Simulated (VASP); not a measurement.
# Zr3W in VASP: notebook, part 2 of 2

VASP 6.6.1.

**3. Relaxation of cell and atoms, PBE**

This run uses another cell than the first one, of 17.32 Å³/atom.

INCAR

```
SYSTEM = Zr3W
PREC     = Accurate       ! precision mode
ENCUT    = 500            ! plane-wave cutoff, eV
EDIFF    = 1E-7           ! SCF threshold, eV
ISMEAR   = 0              ! smearing method
SIGMA    = 0.2            ! smearing width, eV
LREAL    = .False.        ! projectors in reciprocal space
LASPH    = .True.         ! aspherical terms in the spheres
NELM     = 120            ! most SCF steps
ALGO     = Normal         ! electronic algorithm
ISIF     = 3              ! what is computed and relaxed
LWAVE    = .False.        ! write WAVECAR
LCHARG   = .False.        ! write CHGCAR
GGA      = PE             ! functional
IBRION   = 2              ! ionic algorithm
NSW      = 36             ! ionic steps
EDIFFG   = -0.08          ! ionic threshold
GGA_COMPAT= .False.      
NELMIN   = 4
```

KPOINTS

```
regular mesh
0
Gamma
  5 5 5
  0 0 0
```

POSCAR

```
Zr3W
1.0
   -2.5872561300      2.5872561300      2.5872561300
    2.5872561300     -2.5872561300      2.5872561300
    2.5872561300      2.5872561300     -2.5872561300
Zr W
3 1
Direct
    0.0000000000      0.5000000000      0.5000000000
    0.5000000000      0.0000000000      0.5000000000
    0.5000000000      0.5000000000      0.0000000000
    0.0000000000      0.0000000000      0.0000000000
```

Potentials or basis: VASP PAW PBE potentials, release 64 (Zr_sv, W_sv).

Run with:

```bash
cat potpaw_PBE.64/Zr_sv/POTCAR potpaw_PBE.64/W_sv/POTCAR > POTCAR
mpirun -np 1 vasp_std > vasp.out
```

OUTCAR:

```text
SYSTEM = Zr3W
   PREC = Accurate
   ENCUT = 500
   EDIFF = 1E-7
   ISMEAR = 0
   LREAL = .False.
   LASPH = .True.
   NELM = 120
   ISIF = 3
   GGA = PE
   IBRION = 2
   NSW = 36
   EDIFFG = -0.08
   NELMIN = 4

 ion  position               nearest neighbor table
   1  0.000  0.500  0.500-   2 2.59   3 2.59   4 2.59   4 2.59   3 2.59   2 2.59   3 3.66   4 3.66
                             2 3.66   4 3.66   4 3.66   2 3.66   3 3.66   3 3.66   2 3.66   2 3.66
   2  0.500  0.000  0.500-   1 2.59   3 2.59   4 2.59   3 2.59   4 2.59   1 2.59   3 3.66   4 3.66
                             1 3.66   3 3.66   3 3.66   1 3.66   4 3.66   4 3.66   1 3.66   1 3.66
   3  0.500  0.500  0.000-   1 2.59   2 2.59   4 2.59   2 2.59   1 2.59   4 2.59   1 3.66   2 3.66
                             2 3.66   4 3.66   2 3.66   1 3.66   4 3.66   1 3.66   4 3.66   1 3.66
   4  0.000  0.000  0.000-   1 2.59   2 2.59   3 2.59   1 2.59   2 2.59   3 2.59   1 3.66   2 3.66
                             1 3.66   3 3.66   1 3.66   2 3.66   3 3.66   2 3.66   3 3.66   1 3.66

  LATTYP: Found a body centered cubic cell.
 ALAT       =     5.1745122600

  Lattice vectors:

 A1 = (  -2.5872561300,   2.5872561300,   2.5872561300)
 A2 = (   2.5872561300,  -2.5872561300,   2.5872561300)
 A3 = (   2.5872561300,   2.5872561300,  -2.5872561300)

Analysis of symmetry for initial positions (statically):
=====================================================================
 Subroutine PRICEL returns:
 Original cell was already a primitive cell.

 Routine SETGRP: Setting up the symmetry group for a
 body centered cubic supercell.

 Subroutine GETGRP returns: Found 48 space group operations
 (whereof 48 operations were pure point group operations)
 out of a pool of 48 trial point group operations.

The static configuration has the point symmetry O_h .

Analysis of symmetry for dynamics (positions and initial velocities):
=====================================================================
 Subroutine PRICEL returns:
 Original cell was already a primitive cell.

 Routine SETGRP: Setting up the symmetry group for a
 body centered cubic supercell.

 Subroutine GETGRP returns: Found 48 space group operations
 (whereof 48 operations were pure point group operations)
 out of a pool of 48 trial point group operations.

The dynamic configuration has the point symmetry O_h .

 Subroutine INISYM returns: Found 48 space group operations
 (whereof 48 operations are pure point group operations),
 and found     1 'primitive' translations

----------------------------------------------------------------------------------------

                                     Primitive cell

  volume of cell :      69.2753

  direct lattice vectors                    reciprocal lattice vectors
    -2.587256130  2.587256130  2.587256130     0.000000000  0.193254929  0.193254929
     2.587256130 -2.587256130  2.587256130     0.193254929  0.000000000  0.193254929
     2.587256130  2.587256130 -2.587256130     0.193254929  0.193254929  0.000000000

  length of vectors
     4.481259069  4.481259069  4.481259069     0.273303742  0.273303742  0.273303742

  position of ions in fractional coordinates (direct lattice)
     0.000000000  0.500000000  0.500000000
     0.500000000  0.000000000  0.500000000
     0.500000000  0.500000000  0.000000000
     0.000000000  0.000000000  0.000000000

  ion indices of the primitive-cell ions
   primitive index   ion index
                 1           1
                 2           2
                 3           3
                 4           4

----------------------------------------------------------------------------------------

 KPOINTS: regular mesh

Automatic generation of k-mesh.
 Grid dimensions read from file:
 generate k-points for:    5    5    5

 Generating k-lattice:

  Cartesian coordinates                     Fractional coordinates (reciprocal lattice)
     0.000000000  0.038650986  0.038650986     0.200000000  0.000000000  0.000000000
     0.038650986  0.000000000  0.038650986     0.000000000  0.200000000  0.000000000
     0.038650986  0.038650986  0.000000000     0.000000000  0.000000000  0.200000000

  Length of vectors
     0.054660748  0.054660748  0.054660748

  Shift w.r.t. Gamma in fractional coordinates (k-lattice)
     0.000000000  0.000000000  0.000000000

 Subroutine IBZKPT returns following result:
 ===========================================

 Found     10 irreducible k-points:

 Following reciprocal coordinates:
            Coordinates               Weight
  0.000000  0.000000  0.000000      1.000000
  0.200000  0.000000  0.000000     12.000000
  0.400000  0.000000  0.000000     12.000000
  0.200000  0.200000  0.000000     24.000000
  0.400000  0.200000 -0.000000     24.000000
  0.200000  0.200000  0.200000      8.000000
 -0.200000  0.200000  0.200000      6.000000
 -0.400000  0.400000  0.200000     24.000000
 -0.400000 -0.400000  0.200000      8.000000
 -0.400000  0.400000  0.400000      6.000000
   k-points           NKPTS =     10   k-points in BZ     NKDIM =     10   number of bands    NBANDS=     30
   number of dos      NEDOS =    301   number of ions     NIONS =      4
   total plane-waves  NPLWV =  46656
   dimension x,y,z NGX =    36 NGY =   36 NGZ =   36
   dimension x,y,z NGXF=    72 NGYF=   72 NGZF=   72
   ions per type =               3   1
   NGX,Y,Z   is equivalent  to a cutoff of  13.36, 13.36, 13.36 a.u.
   NGXF,Y,Z  is equivalent  to a cutoff of  26.71, 26.71, 26.71 a.u.
 SYSTEM =  Zr3W
   PREC   = accura    normal or accurate (medium, high low for compatibility)
   ISTART =      0    job   : 0-new  1-cont  2-samecut
   ICHARG =      2    charge: 1-file 2-atom 10-const
   ISPIN  =      1    spin polarized calculation?
   LNONCOLLINEAR =      F non collinear calculations
   LSORBIT =      F    spin-orbit coupling
   LASPH  =      T    aspherical Exc in radial PAW
   ENCUT  =  500.0 eV  36.75 Ry    6.06 a.u.   8.17  8.17  8.17*2*pi/ulx,y,z
   NELM   =    120;   NELMIN=  4; NELMDL= -5     # of ELM steps
   EDIFF  = 0.1E-06   stopping-criterion for ELM
   LREAL  =      F    real-space projection
   EDIFFG = -.8E-01   stopping-criterion for IOM
   NSW    =     36    number of steps for IOM
   IBRION =      2    ionic relax: 0-MD 1-quasi-New 2-CG
   NFREE  =      1    steps in history (QN), initial steepest desc. (CG)
   ISIF   =      3    stress and relaxation
   ISYM   =      2    0-nonsym 1-usesym 2-fastsym
   POTIM  = 0.5000    time-step for ionic-motion
   TEBEG  =    0.0;   TEEND  =   0.0 temperature during run
   PSTRESS=    0.0 pullay stress
   NELECT =      50.0000    total number of electrons
   NUPDOWN=      -1.0000    fix difference up-down
   EMIN   =  10.00;   EMAX   =-10.00  energy-range for DOS
   EFERMI =   0.00;   METHOD = LEGACY
   ISMEAR =     0;   SIGMA  =   0.20  broadening in eV -4-tet -1-fermi 0-gaus
   EFERMI_NEDOS =   21; number of points for ismear=-14 and -15
   IALGO  =     38    algorithm
   IMIX   =      4    mixing-type and parameters
     AMIX     =   0.40;   BMIX     =  1.00
     AMIX_MAG =   1.60;   BMIX_MAG =  1.00
  volume/ion in A,a.u.               =      17.32       116.87
  Fermi-wavevector in a.u.,A,eV,Ry     =   1.468494  2.775051 29.340605  2.156474
  Thomas-Fermi vector in A             =   2.583985
   LORBIT       =      0    0 simple, 1 ext, 2 COOP (PROOUT), +10 PAW based schemes
   GGA     = PE    functional components
   LHFCALC =     F    Hartree Fock is set to
   AEXX    =    0.0000 exact exchange contribution
   IVDW    =     0    specifies the selected vdW correction
   LEPSILON=     F    determine dielectric tensor
   LRPA    =     F    only Hartree local field effects (RPA)
 conjugate gradient relaxation of ions
 non-spin polarized calculation
 Gauss-broadening in eV      SIGMA  =   0.20
  energy-cutoff  :      500.00
  volume of cell :       69.28
 maximum number of plane-waves:      1770
 NGX is ok and might be reduce to    36
   NGX = 17   NGY = 17   NGZ = 17

--------------------------------------- Ionic step        1  -------------------------------------------

 number of electron      50.0000003 magnetization

 Free energy of the ion-electron system (eV)
  ---------------------------------------------------
  ext. energy  EPLUGINS =         0.00000000
  ---------------------------------------------------
  free energy    TOTEN  =       -31.88563892 eV

  energy without entropy =      -31.74336895  energy(sigma->0) =      -31.81450393

 E-fermi :  11.5841     XC(G=0): -12.5488

 val. band max:       11.5364539053   @ k =   0.2000   0.2000   0.0000
 cond. band min:      11.5842628415   @ k =   0.4000   0.2000  -0.0000
 fundamental gap:      0.0478089362
 Fermi energy:        11.5840736794

 k-point     1 :       0.0000    0.0000    0.0000
  band No.  band energies     occupation
      1     -61.5045      2.00000
      2     -36.7479      2.00000
      3     -36.0251      2.00000
      4     -36.0251      2.00000
      5     -25.9489      2.00000
      6     -25.9489      2.00000
[... 767 lines left out ...]
  energy  without entropy=      -34.1646096095  energy(sigma->0) =      -34.23163679

--------------------------------------- Ionic step        4  -------------------------------------------

 number of electron      50.0000004 magnetization

 Free energy of the ion-electron system (eV)
  ---------------------------------------------------
  ext. energy  EPLUGINS =         0.00000000
  ---------------------------------------------------
  free energy    TOTEN  =       -34.30666067 eV

  energy without entropy =      -34.17283012  energy(sigma->0) =      -34.23974540

 E-fermi :   8.1344     XC(G=0): -11.1729

 val. band max:        8.1244475685   @ k =   0.4000   0.0000   0.0000
 cond. band min:       8.1565116414   @ k =   0.4000   0.2000  -0.0000
 fundamental gap:      0.0320640729
 Fermi energy:         8.1344266344

 k-point     1 :       0.0000    0.0000    0.0000
  band No.  band energies     occupation
      1     -65.1559      2.00000
      2     -40.3456      2.00000
      3     -40.0673      2.00000
      4     -40.0673      2.00000
      5     -29.3853      2.00000
      6     -29.3853      2.00000
[... 350 lines left out ...]
  FREE ENERGIE OF THE ION-ELECTRON SYSTEM (eV)
  ---------------------------------------------------
  free  energy   TOTEN  =       -34.3066606725 eV

  energy  without entropy=      -34.1728301199  energy(sigma->0) =      -34.23974540

 reached required accuracy - stopping structural energy minimisation
```

It took 3.5 min on 1 thread of Intel Xeon 8481C, shared host; peak memory 0.21 GiB.

What came out:

| Item | Value |
| --- | --- |
| Free energy | -34.3067 eV |
| Relaxed volume | 22.87 Å³/atom |
| Relaxed cell | a = 4.917 Å, b = 4.917 Å, c = 4.917 Å, α = 109.47°, β = 109.47°, γ = 109.47° |
| Space group after relaxing (to 0.1 Å) | Im-3m (No. 229) |
| Energy gained by relaxing | 605.3 meV/atom |
| Ionic steps | 4 |
| Pressure after relaxing | -0.4 GPa |
| Band gap on the k mesh | zero (bands 25 and 26 overlap by 0.67 eV) |

Step by step:
```
step  energy change (eV)  largest force (eV/Å)  pressure (GPa)  volume (Å³)
   1              0.0000                0.0000           44.01        69.28
   2              0.2842                0.0000          -17.42       128.75
   3             -2.4130                0.0000           -1.66        92.73
   4             -2.4210                0.0000           -0.42        91.50
```

Final structure:
```
Zr W
1.0
    -2.83868    2.83868    2.83868
     2.83868   -2.83868    2.83868
     2.83868    2.83868   -2.83868
Zr W
3 1
Direct
  0.00000 0.50000 0.50000
  0.50000 0.00000 0.50000
  0.50000 0.50000 0.00000
  0.00000 0.00000 0.00000
```

Caveat: the volume moved by over 15 % at a fixed basis, so the end points are rough; spin-orbit coupling is left out, which moves the levels of the heavy elements.

The gap in the log of VASP goes by the Fermi energy; the results here count the filled bands.